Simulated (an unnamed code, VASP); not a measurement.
## One calculation of InSb, two programs

The input INCAR:

```
SYSTEM = InSb
PREC = Accurate ; ENCUT = 520
EDIFF = 1E-7 ; ISMEAR = 0
SIGMA = 0.15 ; LREAL = .False.
LASPH = .True. ; NELM = 80
ALGO = Normal ; ISIF = 2
LWAVE = .False. ; LCHARG = .False.
GGA = PE ; NBANDS = 16
```

File KPOINTS:

```
Automatic mesh
0
Gamma
  16 16 16
  0 0 0
```

POSCAR

```
InSb
1.0
    0.0000000000      3.4501219908      3.1847279916
    3.4501219908      0.0000000000      3.1847279916
    3.4501219908      3.4501219908      0.0000000000
In Sb
1 1
Direct
    0.0000000000      0.0000000000      0.0000000000
    0.7500000000      0.7500000000      0.7500000000
```

Input for the unnamed code:

```yaml
crystal:
  lattice:
    - [0.0, 3.4501219908, 3.1847279916]
    - [3.4501219908, 0.0, 3.1847279916]
    - [3.4501219908, 3.4501219908, 0.0]
  atoms:
    - { symbol: In, position: [0.0, 0.0, 0.0] }
    - { symbol: Sb, position: [0.75, 0.75, 0.75] }
basis:
  ecutwfc: 420
kpoints:
  mp_grid: { grid: [16, 16, 16] }
hamiltonian:
  xc: pbe
scf:
  occupations: { method: gaussian, width: 0.15 }
output:
  forces: true
  stress: true
  eigenvalues: true
```

Change from the starting cell: strain +0.040 along x and y, -0.040 along z, atoms carried along.

Alike in both runs: task single point; functional PBE; k mesh 16 × 16 × 16; occupations gaussian, width 0.15 eV; no spin polarisation.

|  | VASP | unnamed code |
| --- | --- | --- |
| version | VASP 6.6.1 | unnamed code |
| potentials or method | VASP PAW PBE potentials, release 64 (In_d, Sb) | scalar-relativistic, plane waves, PAW |
| plane-wave cutoff (eV) | 520 | 420 |
| valence electrons in the cell | 18 | 28 |

```tsv
	VASP	unnamed code	unnamed code less VASP
gap on the k mesh at the Fermi level (eV)	0.14	0.14	0.000
least direct gap on the mesh (eV)	0.32	0.32	0.000
pressure (GPa)	-1.3	-1.3	+0.02
traceless stress, the component that is largest in VASP (GPa)	1.22	1.22	0.000
```

VASP's potentials hold 18 valence electrons a cell and the unnamed code's 28, so a difference there can come from the potentials and not from the codes.

Spin-orbit coupling is off throughout.

Run times:

|  | unnamed code | VASP |
| --- | --- | --- |
| wall time | 20 s | not given |
| run on | 2 threads | 1 core |
| processor | Arm Neoverse V2 | Intel Xeon Platinum 8559C (Emerald Rapids) |
| launch command | `dft run input.yaml --threads 2 --pin off --max-ram 5120MiB --backend cpu --events-out ev --progress --plain --runs-dir out` | `mpirun -np 1 vasp_std > vasp.out` |

Each run was timed once on a shared host, so it is rough. A run may also have computed things that aren't shown. The unnamed code was a development build. These times show the scale of the cost.
